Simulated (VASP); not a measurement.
A run of VASP 6.6.1 is set up as follows.

The input INCAR:

```
PREC     = Accurate       # precision mode
ENCUT    = 520            # plane-wave cutoff, eV
EDIFF    = 1E-6           # SCF threshold, eV
ISMEAR   = 1              # smearing method
SIGMA    = 0.1            # smearing width, eV
LREAL    = F              # projectors in reciprocal space
LASPH    = T              # aspherical terms in the spheres
NELM     = 60             # most SCF steps
ALGO     = Normal         # electronic algorithm
ISIF     = 2              # what is computed and relaxed
LWAVE    = F              # write WAVECAR
LCHARG   = F              # write CHGCAR
GGA      = CA             # functional
NBANDS   = 14             # bands
```

The input KPOINTS:

```
Automatic mesh
0
Gamma
  12 12 12
```

File POSCAR:

```
NbH
1.0
    3.0169719935      0.0000000057      0.0000000086
   -0.4067710378      2.9894242477      0.0000000086
   -1.3051004843     -1.4947121341      2.2725906740
Nb H
1 1
Direct
    0.0000000000      0.0000000000      0.0000000000
    0.5000000000      0.5000000000      0.0000000000
```

Potentials or basis: VASP PAW LDA potentials, release 64 (Nb_sv, H).

Launch:

```console
$ cat potpaw_LDA.64/Nb_sv/POTCAR potpaw_LDA.64/H/POTCAR > POTCAR
$ mpirun -np 1 vasp_std > vasp.out
```

Problem. Estimate the band gap on the k mesh.

Solution. Zero (bands 7 and 8 overlap by 4.07 eV).

Problem. Estimate the pressure.

Solution. -10.8 GPa.

Stress tensor (GPa, compression positive):
```
-10.95  -0.59   0.00
 -0.59 -11.11   0.00
  0.00   0.00 -10.44
```

Caveat: the cell stands under tension.

Cost: the LDA single point behind this (2 atoms in its input) took 28 s of wall time on one MPI rank of Intel Xeon Platinum 8259CL (Skylake/Cascade Lake). The host was shared with other jobs, which can slow a run.
